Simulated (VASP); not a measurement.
# Ge (P6_3mc) in VASP: single point with PBEsol

Aim: the single point of Ge with PBEsol.

Everything below comes from runs of VASP 6.6.1. Logs are shortened: lines on timing, memory, paths and dates and some standing lists are left out, and cuts for length are marked.

### Step 1. The cell of the first run

Symmetry: P6_3mc, No. 186, hexagonal system. Conventional cell: a = 4.050 Å, b = 4.050 Å, c = 10.993 Å, α = 90.00°, β = 90.00°, γ = 120.00°. Within 3.2 Å of Ge (site symmetry 3m) lie 3 Ge at 2.44 Å. Within 3.2 Å of Ge (site symmetry 3m) lie 3 Ge at 2.44 Å.

### Step 2. Single point, PBEsol

File INCAR:

```
  PREC = Accurate
  ENCUT = 500
  EDIFF = 1E-6
  ISMEAR = 0
  SIGMA = 0.1
  LREAL = F
  LASPH = T
  NELM = 120
  ALGO = Normal
  ISIF = 2
  LWAVE = F
  LCHARG = F
  GGA = PS
  NBANDS = 36
  GGA_COMPAT = F
```

File KPOINTS:

```
regular mesh
0
Gamma
  6 6 2
```

File POSCAR:

```
Ge
1.0
    4.0504045371      0.0000000000      0.0000000000
   -2.0252022686      3.5077532247      0.0000000000
    0.0000000000      0.0000000000     10.9933590000
Ge
4
Direct
    0.0000000000      0.0000000000      0.9774520000
    0.0000000000      0.0000000000      0.4774520000
    0.3333333300      0.6666666700      0.9148480000
    0.6666666700      0.3333333300      0.4148480000
```

Potentials or basis: VASP PAW PBE potentials, release 64 (Ge_d).

On the command line:

```console
$ cat potpaw_PBE.64/Ge_d/POTCAR > POTCAR
$ mpirun -np 1 vasp_std > vasp.out
```

OUTCAR:

```text
PREC = Accurate
   ENCUT = 500
   EDIFF = 1E-6
   ISMEAR = 0
   LREAL = F
   LASPH = T
   NELM = 120
   ISIF = 2
   GGA = PS

 ion  position               nearest neighbor table
   1  0.000  0.000  0.977-   3 2.44   3 2.44   3 2.44
   2  0.000  0.000  0.477-   4 2.44   4 2.44   4 2.44
   3  0.333  0.667  0.915-   1 2.44   1 2.44   1 2.44
   4  0.667  0.333  0.415-   2 2.44   2 2.44   2 2.44

  LATTYP: Found a hexagonal cell.
 ALAT       =     4.0504045371
 C/A-ratio  =     2.7141385260

  Lattice vectors:

 A1 = (   4.0504045371,   0.0000000000,   0.0000000000)
 A2 = (  -2.0252022686,   3.5077532247,   0.0000000000)
 A3 = (   0.0000000000,   0.0000000000,  10.9933590000)

Analysis of symmetry for initial positions (statically):
=====================================================================
 Subroutine PRICEL returns:
 Original cell was already a primitive cell.

 Routine SETGRP: Setting up the symmetry group for a
 hexagonal supercell.

 Subroutine GETGRP returns: Found 12 space group operations
 (whereof  6 operations were pure point group operations)
 out of a pool of 24 trial point group operations.

The static configuration has the point symmetry C_3v.
 The point group associated with its full space group is C_6v.

Analysis of symmetry for dynamics (positions and initial velocities):
=====================================================================
 Subroutine PRICEL returns:
 Original cell was already a primitive cell.

 Routine SETGRP: Setting up the symmetry group for a
 hexagonal supercell.

 Subroutine GETGRP returns: Found 12 space group operations
 (whereof  6 operations were pure point group operations)
 out of a pool of 24 trial point group operations.

The dynamic configuration has the point symmetry C_3v.
 The point group associated with its full space group is C_6v.

 Subroutine INISYM returns: Found 12 space group operations
 (whereof  6 operations are pure point group operations),
 and found     1 'primitive' translations

----------------------------------------------------------------------------------------

                                     Primitive cell

  volume of cell :     156.1917

  direct lattice vectors                    reciprocal lattice vectors
     4.050404537  0.000000000  0.000000000     0.246888920  0.142541384  0.000000000
    -2.025202269  3.507753225  0.000000000     0.000000000  0.285082768  0.000000000
     0.000000000  0.000000000 10.993359000     0.000000000  0.000000000  0.090964008

  length of vectors
     4.050404537  4.050404537 10.993359000     0.285082768  0.285082768  0.090964008

  position of ions in fractional coordinates (direct lattice)
     0.000000000  0.000000000  0.977452000
     0.000000000  0.000000000  0.477452000
     0.333333330  0.666666670  0.914848000
     0.666666670  0.333333330  0.414848000

  ion indices of the primitive-cell ions
   primitive index   ion index
                 1           1
                 2           2
                 3           3
                 4           4

----------------------------------------------------------------------------------------

 KPOINTS: regular mesh

Automatic generation of k-mesh.
 Grid dimensions read from file:
 generate k-points for:    6    6    2

 Generating k-lattice:

  Cartesian coordinates                     Fractional coordinates (reciprocal lattice)
     0.041148153  0.023756897  0.000000000     0.166666667  0.000000000  0.000000000
     0.000000000  0.047513795  0.000000000     0.000000000  0.166666667  0.000000000
     0.000000000  0.000000000  0.045482004     0.000000000  0.000000000  0.500000000

  Length of vectors
     0.047513795  0.047513795  0.045482004

  Shift w.r.t. Gamma in fractional coordinates (k-lattice)
     0.000000000  0.000000000  0.000000000

 Subroutine IBZKPT returns following result:
 ===========================================

 Found     14 irreducible k-points:

 Following reciprocal coordinates:
            Coordinates               Weight
  0.000000  0.000000  0.000000      1.000000
  0.166667  0.000000  0.000000      6.000000
  0.333333  0.000000  0.000000      6.000000
  0.500000  0.000000  0.000000      3.000000
  0.166667  0.166667  0.000000      6.000000
  0.333333  0.166667  0.000000     12.000000
  0.333333  0.333333  0.000000      2.000000
  0.000000  0.000000  0.500000      1.000000
  0.166667  0.000000  0.500000      6.000000
  0.333333  0.000000  0.500000      6.000000
  0.500000  0.000000  0.500000      3.000000
  0.166667  0.166667  0.500000      6.000000
  0.333333  0.166667  0.500000     12.000000
  0.333333  0.333333  0.500000      2.000000
   k-points           NKPTS =     14   k-points in BZ     NKDIM =     14   number of bands    NBANDS=     36
   number of dos      NEDOS =    301   number of ions     NIONS =      4
   total plane-waves  NPLWV =  72000
   dimension x,y,z NGX =    30 NGY =   30 NGZ =   80
   dimension x,y,z NGXF=    60 NGYF=   60 NGZF=  160
   ions per type =               4
   NGX,Y,Z   is equivalent  to a cutoff of  12.31, 12.31, 12.10 a.u.
   NGXF,Y,Z  is equivalent  to a cutoff of  24.63, 24.63, 24.20 a.u.
 SYSTEM =  unknown system
   PREC   = accura    normal or accurate (medium, high low for compatibility)
   ISTART =      0    job   : 0-new  1-cont  2-samecut
   ICHARG =      2    charge: 1-file 2-atom 10-const
   ISPIN  =      1    spin polarized calculation?
   LNONCOLLINEAR =      F non collinear calculations
   LSORBIT =      F    spin-orbit coupling
   LASPH  =      T    aspherical Exc in radial PAW
   ENCUT  =  500.0 eV  36.75 Ry    6.06 a.u.   7.38  7.38 20.04*2*pi/ulx,y,z
   NELM   =    120;   NELMIN=  2; NELMDL= -5     # of ELM steps
   EDIFF  = 0.1E-05   stopping-criterion for ELM
   LREAL  =      F    real-space projection
   EDIFFG = 0.1E-04   stopping-criterion for IOM
   NSW    =      0    number of steps for IOM
   IBRION =     -1    ionic relax: 0-MD 1-quasi-New 2-CG
   NFREE  =      0    steps in history (QN), initial steepest desc. (CG)
   ISIF   =      2    stress and relaxation
   ISYM   =      2    0-nonsym 1-usesym 2-fastsym
   POTIM  = 0.5000    time-step for ionic-motion
   TEBEG  =    0.0;   TEEND  =   0.0 temperature during run
   PSTRESS=    0.0 pullay stress
   NELECT =      56.0000    total number of electrons
   NUPDOWN=      -1.0000    fix difference up-down
   EMIN   =  10.00;   EMAX   =-10.00  energy-range for DOS
   EFERMI =   0.00;   METHOD = LEGACY
   ISMEAR =     0;   SIGMA  =   0.10  broadening in eV -4-tet -1-fermi 0-gaus
   EFERMI_NEDOS =   21; number of points for ismear=-14 and -15
   IALGO  =     38    algorithm
   IMIX   =      4    mixing-type and parameters
     AMIX     =   0.40;   BMIX     =  1.00
     AMIX_MAG =   1.60;   BMIX_MAG =  1.00
  volume/ion in A,a.u.               =      39.05       263.51
  Fermi-wavevector in a.u.,A,eV,Ry     =   1.163014  2.197778 18.403257  1.352601
  Thomas-Fermi vector in A             =   2.299568
   LORBIT       =      0    0 simple, 1 ext, 2 COOP (PROOUT), +10 PAW based schemes
   GGA     = PS    functional components
   LHFCALC =     F    Hartree Fock is set to
   AEXX    =    0.0000 exact exchange contribution
   IVDW    =     0    specifies the selected vdW correction
   LEPSILON=     F    determine dielectric tensor
   LRPA    =     F    only Hartree local field effects (RPA)
 non-spin polarized calculation
 Gauss-broadening in eV      SIGMA  =   0.10
  energy-cutoff  :      500.00
  volume of cell :      156.19
 maximum number of plane-waves:      4000
 NGX is ok and might be reduce to    30

 number of electron      55.9999954 magnetization

 Free energy of the ion-electron system (eV)
  ---------------------------------------------------
  ext. energy  EPLUGINS =         0.00000000
  ---------------------------------------------------
  free energy    TOTEN  =       -17.41116616 eV

  energy without entropy =      -17.40174766  energy(sigma->0) =      -17.40645691

 E-fermi :   0.7191     XC(G=0):  -7.3160

 val. band max:        0.7162967267   @ k =   0.3333   0.3333   0.0000
 cond. band min:       0.7248111710   @ k =   0.3333   0.3333   0.5000
 fundamental gap:      0.0085144442
 Fermi energy:         0.7191442043

 k-point     1 :       0.0000    0.0000    0.0000
  band No.  band energies     occupation
      1     -23.7199      2.00000
      2     -23.7199      2.00000
      3     -23.7199      2.00000
      4     -23.7199      2.00000
      5     -23.6747      2.00000
      6     -23.6747      2.00000
[... 28 lines left out ...]
     35       4.5832      0.00000
     36       4.5832      0.00000

 k-point     2 :       0.1667    0.0000    0.0000
  band No.  band energies     occupation
      1     -23.7317      2.00000
      2     -23.7317      2.00000
      3     -23.7280      2.00000
      4     -23.7280      2.00000
      5     -23.6931      2.00000
      6     -23.6931      2.00000
[... 28 lines left out ...]
     35       5.5631      0.00000
     36       5.6055      0.00000

 k-point     3 :       0.3333    0.0000    0.0000
  band No.  band energies     occupation
      1     -23.7400      2.00000
      2     -23.7399      2.00000
      3     -23.7363      2.00000
      4     -23.7363      2.00000
      5     -23.7121      2.00000
      6     -23.7121      2.00000
[... 28 lines left out ...]
     35       7.0832      0.00000
     36       7.3653      0.00000
[... 352 lines left out ...]
 k-point    13 :       0.3333    0.1667    0.5000
  band No.  band energies     occupation
      1     -23.7509      2.00000
      2     -23.7509      2.00000
      3     -23.7335      2.00000
      4     -23.7335      2.00000
      5     -23.7227      2.00000
      6     -23.7227      2.00000
[... 28 lines left out ...]
     35       6.7501      0.00000
     36       6.7501      0.00000

 k-point    14 :       0.3333    0.3333    0.5000
  band No.  band energies     occupation
      1     -23.7602      2.00000
      2     -23.7602      2.00000
      3     -23.7294      2.00000
      4     -23.7294      2.00000
      5     -23.7289      2.00000
      6     -23.7289      2.00000
[... 28 lines left out ...]
     35       6.9283      0.00000
     36       6.9283      0.00000

------------------------ aborting loop because EDIFF is reached ----------------------------------------

  FORCE on cell =-STRESS in cart. coord.  units (eV):
  Direction    XX          YY          ZZ          XY          YZ          ZX
  --------------------------------------------------------------------------------------
  -------------------------------------------------------------------------------------
  Total       -2.0690482     -2.0690482     -0.7032419      0.0000000      0.0000000      0.0000000
  in kB      -21.2238094    -21.2238094     -7.2136901      0.0000000      0.0000000      0.0000000
  external PRESSURE =     -16.5537696 kB  Pullay stress =       0.0000000 kB

 VOLUME and BASIS-vectors are now :
 -----------------------------------------------------------------------------
  energy-cutoff  :      500.00
  volume of cell :      156.19
      direct lattice vectors                 reciprocal lattice vectors
     4.050404537  0.000000000  0.000000000     0.246888920  0.142541384  0.000000000
    -2.025202269  3.507753225  0.000000000     0.000000000  0.285082768  0.000000000
     0.000000000  0.000000000 10.993359000     0.000000000  0.000000000  0.090964008

 POSITION                                       TOTAL-FORCE (eV/Angst)
 -----------------------------------------------------------------------------------
      0.00000      0.00000     10.74548         0.000000      0.000000     -0.162017
      0.00000      0.00000      5.24880        -0.000000      0.000000     -0.162017
     -0.00000      2.33850     10.05725        -0.000000     -0.000000      0.162017
      2.02520      1.16925      4.56057         0.000000      0.000000      0.162017
 -----------------------------------------------------------------------------------
    total drift:                               -0.000000     -0.000001     -0.004956

  FREE ENERGIE OF THE ION-ELECTRON SYSTEM (eV)
  ---------------------------------------------------
  free  energy   TOTEN  =       -17.4111661638 eV

  energy  without entropy=      -17.4017476608  energy(sigma->0) =      -17.40645691
```

Wall time 1.8 min (1 thread of Intel Xeon 8481C, shared host); peak memory 0.27 GiB.

What came out:

| Property | Result |
| --- | --- |
| Free energy | -17.4112 eV |
| Pressure | -1.7 GPa |
| Largest force | 0.162 eV/Å |
| Band gap on the k mesh | zero (filled and empty bands touch) |

Forces on the atoms (eV/Å):
```
Ge   0.000  0.000 -0.162
Ge   0.000  0.000 -0.162
Ge   0.000  0.000  0.162
Ge   0.000  0.000  0.162
```

Stress tensor (GPa, compression positive):
```
-2.12  0.00  0.00
 0.00 -2.12  0.00
 0.00  0.00 -0.72
```

Levels at points of the mesh, in eV from the Fermi level:
```tsv
k point	band 26	band 27	band 28	band 29	band 30	band 31
(0.00, 0.00, 0.00)	-0.45	-0.44	-0.44	0.35	0.54	1.65
(0.50, 0.00, 0.00)	-1.96	-1.26	-1.08	0.60	0.82	1.55
(0.00, 0.00, 0.50)	-0.45	-0.45	-0.45	0.40	0.40	2.62
(0.50, 0.00, 0.50)	-1.97	-1.16	-1.16	0.66	0.66	1.59
```

Caveat: semilocal functionals underestimate gaps, and a narrow one can read as zero; the PAW data sets were made with another functional, which shifts forces and pressure a little.
